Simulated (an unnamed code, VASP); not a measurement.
**Two plane-wave programs on GaCo**

```xyz
2
Lattice="2.8780 0.0000 0.0000 0.0000 2.8780 0.0000 0.0000 0.0000 2.8780" Properties=species:S:1:pos:R:3 pbc="T T T"
Ga    1.4390    1.4390    1.4390
Co    0.0000    0.0000    0.0000
```

Alike in both runs: task single point; functional PBE; k mesh 14 × 14 × 14; occupations gaussian, width 0.1 eV; collinear spin.

|  | VASP | unnamed code |
| --- | --- | --- |
| version | VASP 6.6.1 | unnamed code |
| potentials or method | VASP PAW PBE potentials, release 64 (Ga_d, Co) | scalar-relativistic, plane waves, PAW |
| plane-wave cutoff (eV) | 520 | 420 |
| valence electrons in the cell | 22 | 30 |

|  | VASP | unnamed code | unnamed code less VASP |
| --- | --- | --- | --- |
| gap on the k mesh at the Fermi level (eV) | none | none | - |
| pressure (GPa) | 0.9 | 0.7 | -0.23 |
| net moment per atom (μB) | 0.03 | 0.03 | +0.005 |
| size of the moment on the site where the two differ most (μB) | 0.07 | 0.08 | +0.012 |

Site moments also hang on the region over which each program counts them. A gap of «none» marks a metal or a gap that the smearing closes. With one functional, cell and mesh, what is left measures potentials, basis and numerics. VASP's potentials hold 22 valence electrons a cell and the unnamed code's 30, so a difference there can come from the potentials and not from the codes.

Time and hardware:

|  | VASP | unnamed code |
| --- | --- | --- |
| wall time | not given | 12 s |
| run on | 1 core | 1 thread |
| processor | Intel Xeon Platinum 8488C (Sapphire Rapids) | Arm Neoverse V1 |
| launch command | `mpirun -np 1 vasp_std > vasp.out` | `dft run input.yaml --threads 1 --pin off --max-ram 2560MiB --backend cpu --events-out ev --progress --plain --runs-dir out` |

Each time is that of a single run on a shared host, so it is rough. A run may also have computed things that aren't shown. The unnamed code was a development build.
